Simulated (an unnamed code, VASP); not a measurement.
## BN in VASP and in the unnamed code

```xyz
2
Lattice="0.0000 1.8048 1.8860 1.8048 0.0000 1.8860 1.8048 1.8048 0.0000" Properties=species:S:1:pos:R:3 pbc="T T T"
B     0.0000    0.0000    0.0000
N     2.7072    2.7072    2.8290
```

Change from the starting cell: strain +0.0450 x Voigt [0, 0, 1, 0, 0, 0], atoms carried along.

Alike in both runs: task single point; functional r2SCAN; k mesh 12 × 12 × 12; occupations gaussian, width 0.05 eV; no spin polarisation.

```csv
,VASP,unnamed code
version,VASP 6.6.1,unnamed code
potentials or method,"VASP PAW PBE potentials, release 64 (B_h, N_h)","scalar-relativistic, plane waves, PAW"
plane-wave cutoff (eV),1460,500
valence electrons in the cell,8,8
```

```csv
,VASP,unnamed code,unnamed code less VASP
gap on the k mesh at the Fermi level (eV),4.55,4.55,+0.005
least direct gap on the mesh (eV),9.11,9.12,+0.016
pressure (GPa),-16.3,-15.9,+0.39
"traceless stress, the component that is largest in VASP (GPa)",-19.37,-19.33,+0.039
```

VASP's potentials were made for PBE, not for r2SCAN. With one functional, cell and mesh, what is left measures potentials, basis and numerics.

Run times:

- unnamed code: 1.8 s of wall time on 1 thread of an Intel Xeon 6975P-C (Granite Rapids), started by `dft run input.yaml --threads 1 --pin off --max-ram 2560MiB --backend cpu --events-out ev --progress --plain --runs-dir out`.

Each run was timed once on a shared host, so it is rough. A time includes anything else that the run computed. The unnamed code was a development build.
